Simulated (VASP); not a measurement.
Wanted: the native input for a VASP 6.6.1 run.

```yaml
Task: single point
Functional: PBEsol
Potentials_or_basis: VASP PAW PBE potentials, release 64 (Cu, O)
Cutoff: 600 eV
k_mesh: 7 × 7 × 4
Occupations: gaussian, width 0.05 eV
Spin: collinear spin
Starting_moments: "[0.06, 0.06, 0.03, 0.03] μB"
Hubbard_terms: Cu d U = 2.0 eV
Dipole_correction: no
Further_INCAR_settings: ALGO = Normal; EDIFF = 1e-06; NBANDS = 29
```

The structure of CuO lies in POSCAR:

```
CuO
1.0
    2.3446497600     -1.7133998200      0.0000000000
    2.3446497600      1.7133998200      0.0000000000
   -0.8605499100      0.0000000000      5.0594394800
Cu O
2 2
Direct
    0.0032000000      0.4968000000      0.0000000000
    0.4968000000      0.0032000000      0.5000000000
    0.5714000000      0.4056000000      0.2537000000
    0.4056000000      0.5714000000      0.7537000000
```

One way to write it, as run:

INCAR

```
  PREC = Accurate
  ENCUT = 600
  EDIFF = 1E-6
  ISMEAR = 0
  SIGMA = 0.05
  LREAL = False
  LASPH = True
  NELM = 200
  ALGO = Normal
  ISIF = 2
  LWAVE = False
  LCHARG = False
  ISPIN = 2
  MAGMOM = 0.06 0.06 0.03 0.03
  LORBIT = 11
  LMAXMIX = 4
  LDAU = True
  LDAUTYPE = 2
  LDAUL = 2 -1
  LDAUU = 2 0
  LDAUJ = 0 0
  LDAUPRINT = 1
  GGA = PS
  NBANDS = 29
  GGA_COMPAT = False
```

KPOINTS

```
regular mesh
0
Gamma
  7 7 4
```

Potentials or basis: VASP PAW PBE potentials, release 64 (Cu, O).

Run with:

```sh
$ cat potpaw_PBE.64/Cu/POTCAR potpaw_PBE.64/O/POTCAR > POTCAR
$ mpirun -np 1 vasp_std > vasp.out
```

It gave:

| Item | Value |
| --- | --- |
| Pressure | -3.7 GPa |
| Largest force | 0.734 eV/Å |
| Net moment | 0.23 μB per cell |
| Site moments | Cu +0.08; O +0.04 μB |
| Valence electrons inside the program's atomic spheres | Cu 9.96; O 4.92 |

Caveat: the cell stands under tension; a moment this small can come from the mesh or the smearing; the PAW data sets were made with another functional, which shifts forces and pressure a little.

Wall time 4.2 min on 1 thread of Oxide Virtual Turin-like Processor (shared host), peak memory 0.23 GiB.
